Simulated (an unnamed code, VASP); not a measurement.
## ScInTeSe: VASP beside the unnamed code

```
Sc In Te Se
1.0
     3.75425    0.00000    0.00000
     0.00000    2.01933    7.40673
     0.00000   -2.01933    7.40673
Sc In Te Se
1 1 1 1
Cartesian
  0.0000 0.0000 8.4782
  0.0000 0.0000 12.3090
  1.8771 0.0000 2.2810
  1.8771 0.0000 6.5588
```

Change from the starting cell: species swapped into the LaCeNiPt type (Amm2, No. 38).

Alike in both runs: functional PBE; k mesh 3 × 4 × 4; occupations gaussian, width 0.15 eV; no spin polarisation.

The unnamed code relaxed the structure, and its values are those at the end. VASP's run is a single point on that final structure, the one shown.

|  | VASP | unnamed code |
| --- | --- | --- |
| version | VASP 6.6.1 | unnamed code |
| potentials or method | VASP PAW PBE potentials, release 64 (Sc_sv, In_d, Te, Se) | scalar-relativistic, plane waves, PAW |
| plane-wave cutoff (eV) | 520 | 420 |
| valence electrons in the cell | 36 | 56 |

VASP gave:

```
gap on the k mesh at the Fermi level (eV) : 0.68
least direct gap on the mesh (eV)         : 0.69
pressure (GPa)                            : 0.1
rms of the force components (eV/Å)        : 0.008
```

**Question.** Estimate the unnamed code's values.

**Answer.** gap on the k mesh at the Fermi level (eV): 0.69; least direct gap on the mesh (eV): 0.69; pressure (GPa): 0.0; rms of the force components (eV/Å): 0.012.

With one functional, cell and mesh, what is left measures potentials, basis and numerics. VASP's potentials hold 36 valence electrons a cell and the unnamed code's 56, so a difference there can come from the potentials and not from the codes.

The k mesh is coarse, so the values compare programs but aren't converged. Spin-orbit coupling is off throughout.

Time and hardware:

- unnamed code: 80 s of wall time on 1 thread of an Intel Xeon at 2.7 GHz, started by `dft run input.yaml --threads 1 --pin off --max-ram 2560MiB --backend cpu --events-out ev --progress --plain --runs-dir out`.

Each run was timed once on a shared host, so it is rough. The unnamed code's time covers its whole relaxation, of 13 steps. The unnamed code was a development build. These times show the scale of the cost.
